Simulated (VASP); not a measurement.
# CmAs (Fm-3m) in VASP: a series of runs, part 2 of 2

VASP 6.6.1. Earlier steps stand in the parts before.

### 3 Single point, PBE+U, collinear spin (26.57 Å³/atom)

This run uses another cell than the first one, of 26.57 Å³/atom.

Input file INCAR:

```
SYSTEM = CmAs
PREC = Accurate
ENCUT = 520
EDIFF = 1E-7
ISMEAR = 0
SIGMA = 0.05
LREAL = .FALSE.
LASPH = .TRUE.
NELM = 150
ALGO = Fast
ISIF = 2
LWAVE = .FALSE.
LCHARG = .FALSE.
ISPIN = 2
MAGMOM = 7.53 -0.15
LORBIT = 11
LMAXMIX = 6
LDAU = .TRUE.
LDAUTYPE = 2
LDAUL = 3 -1
LDAUU = 4 0
LDAUJ = 0 0
LDAUPRINT = 1
GGA = PE
NBANDS = 22
```

Input file KPOINTS:

```
regular mesh
0
G
  8 8 8
  0 0 0
```

Input file POSCAR:

```
CmAs
1.0
    0.0000000000      2.9839418006      2.9839418006
    2.9839418006      0.0000000000      2.9839418006
    2.9839418006      2.9839418006      0.0000000000
Cm As
1 1
Direct
    0.5000000000      0.5000000000      0.5000000000
    0.0000000000      0.0000000000      0.0000000000
```

Potentials or basis: VASP PAW PBE potentials, release 64 (Cm, As).

Command:

```console
> cat potpaw_PBE.64/Cm/POTCAR potpaw_PBE.64/As/POTCAR > POTCAR
> mpirun -np 1 vasp_std > vasp.out
```

OUTCAR:

```text
SYSTEM = CmAs
   PREC = Accurate
   ENCUT = 520
   EDIFF = 1E-7
   ISMEAR = 0
   LREAL = .FALSE.
   LASPH = .TRUE.
   NELM = 150
   ISIF = 2
   ISPIN = 2
   LORBIT = 11
   GGA = PE

 ion  position               nearest neighbor table
   1  0.500  0.500  0.500-   2 2.98   2 2.98   2 2.98   2 2.98   2 2.98   2 2.98
   2  0.000  0.000  0.000-   1 2.98   1 2.98   1 2.98   1 2.98   1 2.98   1 2.98

  LATTYP: Found a face centered cubic cell.
 ALAT       =     5.9678836012

  Lattice vectors:

 A1 = (   0.0000000000,   2.9839418006,   2.9839418006)
 A2 = (   2.9839418006,   0.0000000000,   2.9839418006)
 A3 = (   2.9839418006,   2.9839418006,   0.0000000000)

Analysis of symmetry for initial positions (statically):
=====================================================================
 Subroutine PRICEL returns:
 Original cell was already a primitive cell.

 Routine SETGRP: Setting up the symmetry group for a
 face centered cubic supercell.

 Subroutine GETGRP returns: Found 48 space group operations
 (whereof 48 operations were pure point group operations)
 out of a pool of 48 trial point group operations.

The static configuration has the point symmetry O_h .

Analysis of symmetry for dynamics (positions and initial velocities):
=====================================================================
 Subroutine PRICEL returns:
 Original cell was already a primitive cell.

 Routine SETGRP: Setting up the symmetry group for a
 face centered cubic supercell.

 Subroutine GETGRP returns: Found 48 space group operations
[... 198 lines left out ...]
  o =  0.9894  v =  0.6124  0.0000 -0.7906  0.0000  0.0011  0.0003  0.0008  0.0000  0.0000  0.0000  0.0000  0.0000  0.0000  0.0000      0.0000  0.0000  0.0000  0.0000  0.0000  0.0000  0.0000  0.0000  0.0000  0.0000  0.0000  0.0000  0.0000  0.0000
  o =  0.9899  v =  0.0000 -1.0000 -0.0000 -0.0000 -0.0000 -0.0000  0.0000  0.0000  0.0000  0.0000  0.0000  0.0000  0.0000  0.0000      0.0000  0.0000  0.0000  0.0000  0.0000  0.0000  0.0000  0.0000  0.0000  0.0000  0.0000  0.0000  0.0000  0.0000

 number of electron      23.0000000 magnetization       6.9889554

 Free energy of the ion-electron system (eV)
  ---------------------------------------------------
  ext. energy  EPLUGINS =         0.00000000
  ---------------------------------------------------
  free energy    TOTEN  =       -24.63022964 eV

  energy without entropy =      -24.63003330  energy(sigma->0) =      -24.63013147

 E-fermi :   7.0794     XC(G=0): -10.3688

 val. band max:        7.0774013434   @ k =   0.2500   0.2500   0.0000
 cond. band min:       7.1768373545   @ k =   0.1250   0.1250   0.0000
 fundamental gap:      0.0994360111
 Fermi energy:         7.0794140114

 spin component 1

 k-point     1 :       0.0000    0.0000    0.0000
  band No.  band energies     occupation
      1     -44.9062      1.00000
      2     -14.5887      1.00000
      3     -14.5887      1.00000
      4     -14.5887      1.00000
      5      -3.8329      1.00000
      6       2.1883      1.00000
[... 1193 lines left out ...]
     21      15.4167      0.00000
     22      17.3581      0.00000

 [... further k-points ...]

------------------------ aborting loop because EDIFF is reached ----------------------------------------

  FORCE on cell =-STRESS in cart. coord.  units (eV):
  Direction    XX          YY          ZZ          XY          YZ          ZX
  --------------------------------------------------------------------------------------
  -------------------------------------------------------------------------------------
  Total        0.0319394      0.0319394      0.0319394     -0.0000000     -0.0000000      0.0000000
  in kB        0.9630236      0.9630236      0.9630236     -0.0000000     -0.0000000      0.0000000
  external PRESSURE =       0.9630236 kB  Pullay stress =       0.0000000 kB

 VOLUME and BASIS-vectors are now :
 -----------------------------------------------------------------------------
  energy-cutoff  :      520.00
  volume of cell :       53.14
      direct lattice vectors                 reciprocal lattice vectors
     0.000000000  2.983941801  2.983941801    -0.167563590  0.167563590  0.167563590
     2.983941801  0.000000000  2.983941801     0.167563590 -0.167563590  0.167563590
     2.983941801  2.983941801  0.000000000     0.167563590  0.167563590 -0.167563590

 POSITION                                       TOTAL-FORCE (eV/Angst)
 -----------------------------------------------------------------------------------
      2.98394      2.98394      2.98394         0.000000      0.000000      0.000000
      0.00000      0.00000      0.00000        -0.000000     -0.000000     -0.000000
 -----------------------------------------------------------------------------------
    total drift:                               -0.000000     -0.000000      0.000000

  FREE ENERGIE OF THE ION-ELECTRON SYSTEM (eV)
  ---------------------------------------------------
  free  energy   TOTEN  =       -24.6302296444 eV

  energy  without entropy=      -24.6300333036  energy(sigma->0) =      -24.63013147

 total charge

# of ion       s       p       d       f       tot
--------------------------------------------------
    1        2.154   6.252   0.712   6.979  16.096
    2        1.207   1.635   0.015   0.000   2.858
--------------------------------------------------
tot          3.361   7.887   0.727   6.979  18.953

 magnetization (x)

# of ion       s       p       d       f       tot
--------------------------------------------------
    1        0.020  -0.110   0.139   6.841   6.891
    2       -0.011  -0.107   0.005   0.000  -0.113
--------------------------------------------------
tot          0.009  -0.217   0.145   6.841   6.778
```

Run time: 70 s. Hardware: 1 thread of Intel Xeon Platinum 8488C (Sapphire Rapids), shared host; peak memory 0.26 GiB.

What came out:

| Property | Result |
| --- | --- |
| Free energy | -24.6302 eV |
| Pressure | 0.1 GPa |
| Band gap on the k mesh | zero (filled and empty bands overlap) |
| Net moment | 6.99 μB per cell |
| Site moments | Cm +6.89; As -0.11 μB |
| Valence electrons inside the program's atomic spheres | Cm 16.10; As 2.86 |

Levels at points of the mesh, in eV from the Fermi level:
Spin up:
```csv
k point,band 11,band 12,band 13,band 14,band 15,band 16,band 17,band 18,band 19,band 20
"(0.00, 0.00, 0.00)",-4.58,-4.58,0.90,0.90,0.90,1.10,1.10,1.10,2.05,2.05
"(0.50, 0.00, 0.00)",-4.62,-4.58,-4.53,-2.20,-2.20,3.77,3.77,3.82,3.97,7.70
"(0.50, 0.50, 0.00)",-4.66,-4.61,-2.18,-0.79,-0.17,-0.17,2.75,3.28,4.75,4.75
```
Spin down:
```tsv
k point	band 5	band 6	band 7	band 8	band 9	band 10	band 11	band 12
(0.00, 0.00, 0.00)	-10.91	-0.16	-0.16	-0.16	2.03	2.03	2.03	2.70
(0.50, 0.00, 0.00)	-9.22	-4.30	-1.93	-1.93	2.37	2.85	2.85	3.13
(0.50, 0.50, 0.00)	-10.06	-1.90	-0.64	-0.64	-0.06	2.99	3.00	3.10
```

Eigenvalues of the final occupation matrices:
```
    site  spin  trace                         eigenvalues
site 1 f     1   6.92  0.99 0.99 0.99 0.99 0.99 0.99 0.99
site 1 f     2   0.07  0.00 0.01 0.01 0.01 0.02 0.02 0.02
```

Caveat: the magnetic or orbital state may not be the lowest; spin-orbit coupling is left out, which moves the levels of the heavy elements; the U is typed as a test and isn't derived for this compound.

### 4 Single point, PBE+U, collinear spin (27.51 Å³/atom)

This run uses another cell than the first one, of 27.51 Å³/atom.

Input file INCAR:

```
SYSTEM = CmAs
PREC = Accurate
ENCUT = 520
EDIFF = 1E-7
ISMEAR = 0
SIGMA = 0.05
LREAL = .False.
LASPH = .True.
NELM = 150
ALGO = Normal
ISIF = 2
LWAVE = .False.
LCHARG = .False.
ISPIN = 2
MAGMOM = 7.55 -0.15
LORBIT = 11
LMAXMIX = 6
LDAU = .True.
LDAUTYPE = 2
LDAUL = 3 -1
LDAUU = 4 0
LDAUJ = 0 0
LDAUPRINT = 1
GGA = PE
NBANDS = 22
```

Input file KPOINTS:

```
Automatic mesh
0
Gamma
  8 8 8
  0 0 0
```

Input file POSCAR:

```
CmAs
1.0
    0.0000000000      3.0187436855      3.0187436855
    3.0187436855      0.0000000000      3.0187436855
    3.0187436855      3.0187436855      0.0000000000
Cm As
1 1
Direct
    0.5000000000      0.5000000000      0.5000000000
    0.0000000000      0.0000000000      0.0000000000
```

Command:

```console
> cat potpaw_PBE.64/Cm/POTCAR potpaw_PBE.64/As/POTCAR > POTCAR
> mpirun -np 1 vasp_std > vasp.out
```

It took 56 s on 1 thread of Intel Xeon Platinum 8488C (Sapphire Rapids), shared host; peak memory 0.25 GiB.

It converged, with:

| Item | Value |
| --- | --- |
| Free energy | -24.6187 eV |
| Pressure | -2.1 GPa |
| Band gap on the k mesh | zero (filled and empty bands overlap) |
| Net moment | 6.99 μB per cell |
| Site moments | Cm +6.89; As -0.11 μB |
| Valence electrons inside the program's atomic spheres | Cm 16.05; As 2.84 |

Levels at points of the mesh, in eV from the Fermi level:
Spin up:
```csv
k point,band 12,band 13,band 14,band 15,band 16,band 17,band 18,band 19
"(0.00, 0.00, 0.00)",-4.73,0.78,0.78,0.78,1.07,1.07,1.07,1.98
"(0.50, 0.00, 0.00)",-4.69,-4.54,-2.16,-2.16,3.61,3.61,3.64,3.82
"(0.50, 0.50, 0.00)",-4.76,-2.22,-0.74,-0.27,-0.27,2.52,3.14,4.54
```
Spin down:
```
           k point  band 4  band 5  band 6  band 7  band 8  band 9  band 10  band 11  band 12  band 13
(0.00, 0.00, 0.00)  -19.03  -10.82   -0.20   -0.20   -0.20    2.00     2.00     2.00     2.58     2.61
(0.50, 0.00, 0.00)  -19.05   -9.27   -4.22   -1.90   -1.90    2.29     2.74     2.74     3.00     3.00
(0.50, 0.50, 0.00)  -19.14  -10.01   -1.96   -0.70   -0.70   -0.01     2.87     2.88     2.97     2.97
```

Eigenvalues of the final occupation matrices:
| site | spin | trace | eigenvalues |
| --- | --- | --- | --- |
| site 1 f | 1 | 6.93 | 0.99 0.99 0.99 0.99 0.99 0.99 0.99 |
| site 1 f | 2 | 0.07 | 0.00 0.01 0.01 0.01 0.02 0.02 0.02 |

Caveat: the magnetic or orbital state may not be the lowest; spin-orbit coupling is left out, which moves the levels of the heavy elements; the U is typed as a test and isn't derived for this compound.

### 5 Single point, PBE+U, collinear spin

Input file INCAR:

```
PREC = Accurate ; ENCUT = 520
EDIFF = 1E-7 ; ISMEAR = 0
SIGMA = 0.05 ; LREAL = F
LASPH = T ; NELM = 150
ALGO = Normal ; ISIF = 2
LWAVE = F ; LCHARG = F
ISPIN = 2 ; MAGMOM = 7 0
LORBIT = 11 ; LMAXMIX = 6
LDAU = T ; LDAUTYPE = 2
LDAUL = 3 -1 ; LDAUU = 4 0
LDAUJ = 0 0 ; LDAUPRINT = 1
GGA = PE ; NBANDS = 22
```

Input file KPOINTS:

```
Automatic mesh
0
Gamma
  4 4 4
```

Input file POSCAR:

```
CmAs
1.0
    0.0000000000      3.0437133436      3.0437133436
    3.0437133436      0.0000000000      3.0437133436
    3.0437133436      3.0437133436      0.0000000000
Cm As
1 1
Direct
    0.5000000000      0.5000000000      0.5000000000
    0.0000000000      0.0000000000      0.0000000000
```

Potentials or basis: VASP PAW PBE potentials, release 64 (Cm, As).

Command:

```console
> cat potpaw_PBE.64/Cm/POTCAR potpaw_PBE.64/As/POTCAR > POTCAR
> mpirun -np 1 vasp_std > vasp.out
```

OUTCAR:

```text
PREC = Accurate
   ENCUT = 520
   EDIFF = 1E-7
   ISMEAR = 0
   LREAL = F
   LASPH = T
   NELM = 150
   ISIF = 2
   ISPIN = 2
   LORBIT = 11
   GGA = PE

 ion  position               nearest neighbor table
   1  0.500  0.500  0.500-   2 3.04   2 3.04   2 3.04   2 3.04   2 3.04   2 3.04
   2  0.000  0.000  0.000-   1 3.04   1 3.04   1 3.04   1 3.04   1 3.04   1 3.04

  LATTYP: Found a face centered cubic cell.
 ALAT       =     6.0874266872

  Lattice vectors:

 A1 = (   0.0000000000,   3.0437133436,   3.0437133436)
 A2 = (   3.0437133436,   0.0000000000,   3.0437133436)
 A3 = (   3.0437133436,   3.0437133436,   0.0000000000)

Analysis of symmetry for initial positions (statically):
=====================================================================
 Subroutine PRICEL returns:
 Original cell was already a primitive cell.

 Routine SETGRP: Setting up the symmetry group for a
 face centered cubic supercell.

[... 427 lines left out ...]
      6       6.3924      0.99882
[... 189 lines left out ...]
     21      16.0186      0.00000
     22      16.1702      0.00000

------------------------ aborting loop because EDIFF is reached ----------------------------------------

  FORCE on cell =-STRESS in cart. coord.  units (eV):
  Direction    XX          YY          ZZ          XY          YZ          ZX
  --------------------------------------------------------------------------------------
  -------------------------------------------------------------------------------------
  Total       -1.1020969     -1.1020969     -1.1020969     -0.0000000     -0.0000000      0.0000000
  in kB      -31.3104353    -31.3104353    -31.3104353     -0.0000000     -0.0000000      0.0000000
  external PRESSURE =     -31.3104353 kB  Pullay stress =       0.0000000 kB

 VOLUME and BASIS-vectors are now :
 -----------------------------------------------------------------------------
  energy-cutoff  :      520.00
  volume of cell :       56.40
      direct lattice vectors                 reciprocal lattice vectors
     0.000000000  3.043713344  3.043713344    -0.164273026  0.164273026  0.164273026
     3.043713344  0.000000000  3.043713344     0.164273026 -0.164273026  0.164273026
     3.043713344  3.043713344  0.000000000     0.164273026  0.164273026 -0.164273026

 POSITION                                       TOTAL-FORCE (eV/Angst)
 -----------------------------------------------------------------------------------
      3.04371      3.04371      3.04371        -0.000000     -0.000000     -0.000000
      0.00000      0.00000      0.00000         0.000000      0.000000      0.000000
 -----------------------------------------------------------------------------------
    total drift:                               -0.000000     -0.000000      0.000000

  FREE ENERGIE OF THE ION-ELECTRON SYSTEM (eV)
  ---------------------------------------------------
  free  energy   TOTEN  =       -24.5369076533 eV

  energy  without entropy=      -24.5368940602  energy(sigma->0) =      -24.53690086

 total charge

# of ion       s       p       d       f       tot
--------------------------------------------------
    1        2.149   6.245   0.646   6.987  16.026
    2        1.202   1.618   0.011   0.000   2.832
--------------------------------------------------
tot          3.351   7.863   0.657   6.987  18.858

 magnetization (x)

# of ion       s       p       d       f       tot
--------------------------------------------------
    1        0.020  -0.114   0.132   6.849   6.887
    2       -0.010  -0.100   0.004   0.000  -0.106
--------------------------------------------------
tot          0.010  -0.214   0.136   6.849   6.781
```

stdout:

```text
POSCAR found type information on POSCAR CmAs
 POSCAR found :  2 types and       2 ions
 scaLAPACK will be used
 LDA part: xc-table for (Slater+PW92), standard interpolation
 POSCAR, INCAR and KPOINTS ok, starting setup
 FFT: planning ... GRIDC
 FFT: planning ... GRID_SOFT
 FFT: planning ... GRID
 WAVECAR not read
 entering main loop
```

Wall time 30 s (1 thread of Intel Xeon Platinum 8488C (Sapphire Rapids), shared host); peak memory 0.23 GiB.

What came out:

| Property | Result |
| --- | --- |
| Free energy | -24.5369 eV |
| Pressure | -3.1 GPa |
| Band gap on the k mesh | zero (filled and empty bands overlap) |
| Net moment | 7.00 μB per cell |
| Site moments | Cm +6.89; As -0.11 μB |
| Valence electrons inside the program's atomic spheres | Cm 16.03; As 2.83 |

Levels at points of the mesh, in eV from the Fermi level:
Spin up:
```csv
k point,band 11,band 12,band 13,band 14,band 15,band 16,band 17,band 18,band 19,band 20
"(0.00, 0.00, 0.00)",-4.74,-4.74,0.82,0.82,0.82,1.14,1.14,1.14,1.97,2.02
"(0.50, 0.00, 0.00)",-4.73,-4.69,-4.38,-2.02,-2.02,3.59,3.59,3.61,3.82,7.45
"(0.50, 0.50, 0.00)",-4.80,-4.77,-2.13,-0.62,-0.22,-0.22,2.45,3.14,4.48,4.48
```
Spin down:
```tsv
k point	band 4	band 5	band 6	band 7	band 8	band 9	band 10	band 11	band 12	band 13
(0.00, 0.00, 0.00)	-19.04	-10.63	-0.11	-0.11	-0.11	2.08	2.08	2.08	2.50	2.64
(0.50, 0.00, 0.00)	-19.06	-9.17	-4.06	-1.76	-1.76	2.33	2.76	2.76	3.00	3.00
(0.50, 0.50, 0.00)	-19.14	-9.85	-1.88	-0.62	-0.62	0.12	2.88	2.89	2.98	2.98
```

Eigenvalues of the final occupation matrices:
```csv
site,spin,trace,eigenvalues
site 1 f,1,6.93,0.99 0.99 0.99 0.99 0.99 0.99 0.99
site 1 f,2,0.07,0.00 0.01 0.01 0.01 0.02 0.02 0.02
```

Caveat: the k points lie up to 0.45 Å⁻¹ apart, too coarse for converged energies and pressures of a metal; the magnetic or orbital state may not be the lowest; spin-orbit coupling is left out, which moves the levels of the heavy elements; the U is typed as a test and isn't derived for this compound.

### 6 Overview

```tsv
cell	k mesh	gap on the mesh (eV)	pressure (GPa)	moment (μB)
a = 4.304 Å, angles 60.0°, 2 atoms	8 × 8 × 8	none	-3.5	7.00
a = 4.220 Å, angles 60.0°, 2 atoms	8 × 8 × 8	none	0.1	6.99
a = 4.269 Å, angles 60.0°, 2 atoms	8 × 8 × 8	none	-2.1	6.99
a = 4.304 Å, angles 60.0°, 2 atoms	4 × 4 × 4	none	-3.1	7.00
```

Alike in all rows: task single point; level PBE+U; potentials or basis VASP PAW PBE potentials, release 64 (Cm, As); spin collinear; Cm f U = 4.0 eV; cutoff (eV) 520; smearing gaussian 0.05 eV.

Caveats: some runs use coarse meshes; the magnetic or orbital state may not be the lowest; spin-orbit coupling is left out, which moves the levels of the heavy elements; the U is typed as a test and isn't derived for this compound; the cell stands under tension (at least some runs).

Total energies depend on the potentials used, so only differences within one code and one set of settings carry meaning.

The gap in the log of VASP goes by the Fermi energy; the results here count the filled bands.